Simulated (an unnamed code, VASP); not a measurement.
## KIr: VASP beside the unnamed code

The input POSCAR:

```
KIr
1.0
    3.6271980000      0.0000000000      0.0000000000
    0.0000000000      3.6271980000      0.0000000000
    0.0000000000      0.0000000000      3.6271980000
K Ir
1 1
Direct
    0.0000000000      0.0000000000      0.0000000000
    0.5000000000      0.5000000000      0.5000000000
```

The input INCAR.step1:

```
SYSTEM = KIr
PREC     = Accurate       ! precision mode
ENCUT    = 550            ! plane-wave cutoff, eV
ISMEAR   = -1             ! smearing method
SIGMA    = 0.1171         ! smearing width, eV
LREAL    = .FALSE.        ! projectors in reciprocal space
LASPH    = .TRUE.         ! aspherical terms in the spheres
NELM     = 120            ! most SCF steps
NBANDS   = 16             ! bands
GGA      = PE             ! functional
ALGO     = Normal         ! electronic algorithm
EDIFF    = 1E-5           ! SCF threshold, eV
LWAVE    = .TRUE.         ! write WAVECAR
LCHARG   = .FALSE.        ! write CHGCAR
GGA_COMPAT= .FALSE.
```

File INCAR.step2:

```
SYSTEM = KIr
PREC     = Accurate       ! precision mode
ENCUT    = 550            ! plane-wave cutoff, eV
EDIFF    = 1E-6           ! SCF threshold, eV
ISMEAR   = -1             ! smearing method
SIGMA    = 0.1171         ! smearing width, eV
LREAL    = .FALSE.        ! projectors in reciprocal space
LASPH    = .TRUE.         ! aspherical terms in the spheres
NELM     = 120            ! most SCF steps
ALGO     = Normal         ! electronic algorithm
ISIF     = 2              ! what is computed and relaxed
LWAVE    = .FALSE.        ! write WAVECAR
LCHARG   = .TRUE.         ! write CHGCAR
METAGGA  = R2SCAN         ! meta-GGA
LMIXTAU  = .TRUE.       
LELF     = .TRUE.         ! ELF
LVHAR    = .TRUE.       
NBANDS   = 16             ! bands
ISTART   = 1            
GGA_COMPAT= .FALSE.
```

File KPOINTS:

```
regular mesh
0
G
  5 5 5
  0 0 0
```

Input for the unnamed code:

```yaml
crystal:
  lattice:
    - [3.627198, 0.0, 0.0]
    - [0.0, 3.627198, 0.0]
    - [0.0, 0.0, 3.627198]
  atoms:
    - { symbol: K, position: [0.0, 0.0, 0.0] }
    - { symbol: Ir, position: [0.5, 0.5, 0.5] }
  symmetry: { tolerance: 0.0003 }
kpoints:
  mp_grid: { grid: [5, 5, 5], shift: [0, 0, 0] }
magnetization:
  spin_polarized: false
scf:
  occupations: { method: fermi_dirac, width: 0.1171 }
hamiltonian:
  pseudopotentials: { kind: paw }
  xc: r2scan
basis:
  ecutwfc: 500
output:
  forces: true
  stress: true
  eigenvalues: true
  write_density: true
  write_potential: true
  elf: true
  volumetric_format: npy
```

Alike in both runs: task single point; functional r2SCAN; k mesh 5 × 5 × 5; occupations fermi-dirac, width 0.1171 eV; no spin polarisation.

|  | VASP | unnamed code |
| --- | --- | --- |
| version | VASP 6.6.1 | unnamed code |
| potentials or method | VASP PAW PBE potentials, release 64 (K_sv, Ir), cutoff 550 eV | PAW plane waves |
| valence electrons in the cell | 18 | 26 |

|  | VASP | unnamed code | unnamed code less VASP |
| --- | --- | --- | --- |
| gap on the k mesh at the Fermi level (eV) | none | none | - |
| pressure (GPa) | -0.5 | -0.8 | -0.29 |

VASP's potentials were made for PBE, not for r2SCAN. A gap of «none» marks a metal or a gap that the smearing closes. The functional is the same, so the differences come from potentials, cutoffs and numerics. VASP's potentials hold 18 valence electrons a cell and the unnamed code's 26, so a difference there can come from the potentials and not from the codes.

Spin-orbit coupling is off throughout.

Time and hardware:

|  | VASP | unnamed code |
| --- | --- | --- |
| wall time | not given | 2.2 s |
| run on | 1 core | 1 thread |
| processor | Intel Xeon Platinum 8488C (Sapphire Rapids) | Arm Neoverse V2 |
| launch command | `mpirun -np 1 vasp_std > vasp.out` | `dft run input.yaml --threads 1 --pin off --max-ram 2560MiB --backend cpu --events-out ev --progress --plain --runs-dir out` |

Each run was timed once on a host shared with other jobs, which can slow it. A time includes anything else that the run computed. The unnamed code was a development build. These times show the scale of the cost.
